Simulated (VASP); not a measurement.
A run of VASP 6.6.1 is set up as follows.

File INCAR:

```
SYSTEM = Mg
PREC = Accurate
ENCUT = 600
EDIFF = 1E-7
ISMEAR = -1
SIGMA = 0.1
LREAL = .False.
LASPH = .True.
NELM = 120
ALGO = Normal
ISIF = 3
LWAVE = .False.
LCHARG = .False.
GGA = CA
IBRION = 2
NSW = 60
EDIFFG = -0.005
GGA_COMPAT = .False.
NELMIN = 4
```

File KPOINTS:

```
regular mesh
0
Gamma
  15 15 15
  0 0 0
```

File POSCAR:

```
Mg
1.0
    0.0000000000      2.2106235486      2.2106235486
    2.2106235486      0.0000000000      2.2106235486
    2.2106235486      2.2106235486      0.0000000000
Mg
1
Direct
    0.0000000000      0.0000000000      0.0000000000
```

Potentials or basis: VASP PAW LDA potentials, release 64 (Mg).

The run is started by

```console
$ cat potpaw_LDA.64/Mg/POTCAR > POTCAR
$ mpirun -np 1 vasp_std > vasp.out
```

Predict the band gap on the k mesh.

zero (bands 1 and 2 overlap by 2.28 eV).

Final structure:
```
Mg
1.0
     0.00000    2.21062    2.21062
     2.21062    0.00000    2.21062
     2.21062    2.21062    0.00000
Mg
1
Cartesian
  0.0000 0.0000 0.0000
```

Timing: the LDA cell relaxation behind this took 21 s (wall time) on one MPI rank of Intel Xeon 8259CL. The host was shared, so the time is rough.
